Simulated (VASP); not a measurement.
Input of a VASP 6.6.1 run:

INCAR

```
PREC     = Accurate       # precision mode
ENCUT    = 400            # plane-wave cutoff, eV
EDIFF    = 1E-6           # SCF threshold, eV
ISMEAR   = -1             # smearing method
SIGMA    = 0.15           # smearing width, eV
LREAL    = False          # projectors in reciprocal space
LASPH    = True           # aspherical terms in the spheres
NELM     = 120            # most SCF steps
ALGO     = Normal         # electronic algorithm
ISIF     = 2              # what is computed and relaxed
LWAVE    = False          # write WAVECAR
LCHARG   = False          # write CHGCAR
GGA      = PS             # functional
NBANDS   = 41             # bands
GGA_COMPAT= False
```

KPOINTS

```
Automatic mesh
0
Gamma
  3 3 2
```

The input POSCAR:

```
CaPdI6
1.0
    3.6702431100      6.3570475400      0.0000020000
   -3.6702431100      6.3570475400      0.0000020000
   -3.6702431100      2.1190136800      6.8784616700
Ca I Pd
1 6 1
Direct
    0.4970182752      0.0052679525      0.4999960980
    0.2492841932      0.8433931040      0.7893193384
    0.9044358199      0.4590236322      0.7927322321
    0.6350303131      0.1174971161      0.7896416024
    0.7543538372      0.1497626256      0.2120499120
    0.0955294116      0.5421001252      0.2063680504
    0.3624406521      0.8849432102      0.2089427221
   -0.0001577184      0.0019275695      0.0011297579
```

Potentials or basis: VASP PAW PBE potentials, release 64 (Ca_sv, I, Pd).

The run is started by

```sh
$ cat potpaw_PBE.64/Ca_sv/POTCAR potpaw_PBE.64/I/POTCAR potpaw_PBE.64/Pd/POTCAR > POTCAR
$ mpirun -np 1 vasp_std > vasp.out
```

Task: Predict the pressure.

Result: -0.3 GPa.

Task: Predict the largest force.

Result: 0.442 eV/Å.

Forces on the atoms (eV/Å):
```
Ca   0.044 -0.045  0.016
I    0.069 -0.056 -0.239
I   -0.021  0.220 -0.334
I   -0.162 -0.048 -0.264
I   -0.267  0.099  0.338
I   -0.028 -0.193  0.292
I    0.181  0.187  0.351
Pd   0.184 -0.164 -0.160
```

Caveat: the k points lie up to 0.46 Å⁻¹ apart; the PAW data sets were made with another functional, which shifts forces and pressure a little.

Cost: the PBEsol single point behind this (8 atoms in its input) took 3 min (wall time) on one MPI rank of Intel Xeon (Emerald Rapids). The host was shared with other jobs.
